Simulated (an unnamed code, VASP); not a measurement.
# One calculation of CsCdCl2, two programs

```
CELL_PARAMETERS angstrom
3.93129 0.00000 0.00000
0.00000 3.93129 0.00000
0.00000 0.00000 7.89472
ATOMIC_POSITIONS crystal
Cs 0.00000 0.00000 0.50000
Cd 0.00000 0.00000 0.00000
Cl 0.50000 0.50000 0.22042
Cl 0.50000 0.50000 0.77958
```

Alike in both runs: task relaxation of cell and atoms; functional PBE; k mesh 12 × 12 × 6; occupations gaussian, width 0.1 eV; no spin polarisation.

```csv
,VASP,unnamed code
version,VASP 6.6.1,unnamed code
potentials or method,"VASP PAW PBE potentials, release 64 (Cs_sv, Cd, Cl)","scalar-relativistic, plane waves, PAW"
plane-wave cutoff (eV),600,420
valence electrons in the cell,35,43
```

```csv
,VASP,unnamed code,unnamed code less VASP
"gap on the k mesh at the Fermi level, each at its own relaxed structure (eV)",none,none,-
relaxed volume (Å³/atom),30.65,30.61,-0.044
relaxed length of the cell vector where the two differ most in proportion (Å),3.954,3.950,-0.0043
```

A gap of «none» marks a metal or a gap that the smearing closes. VASP's potentials hold 35 valence electrons a cell and the unnamed code's 43, so a difference there can come from the potentials and not from the codes.

Spin-orbit coupling is off throughout.

Run times:

|  | VASP | unnamed code |
| --- | --- | --- |
| wall time | not given | 59 s |
| run on | 1 core | 1 thread |
| processor | Intel Xeon 6975P-C (Granite Rapids) | Intel Xeon Platinum 8488C (Sapphire Rapids) |
| launch command | `mpirun -np 1 vasp_std > vasp.out` | `dft run input.yaml --threads 1 --pin off --max-ram 2048MiB --backend cpu --events-out ev --progress --plain --runs-dir out` |

Each time is that of a single run on a host shared with other jobs, which can slow it. The unnamed code's time covers its whole relaxation, of 4 steps. The unnamed code was a development build. These times show the scale of the cost.
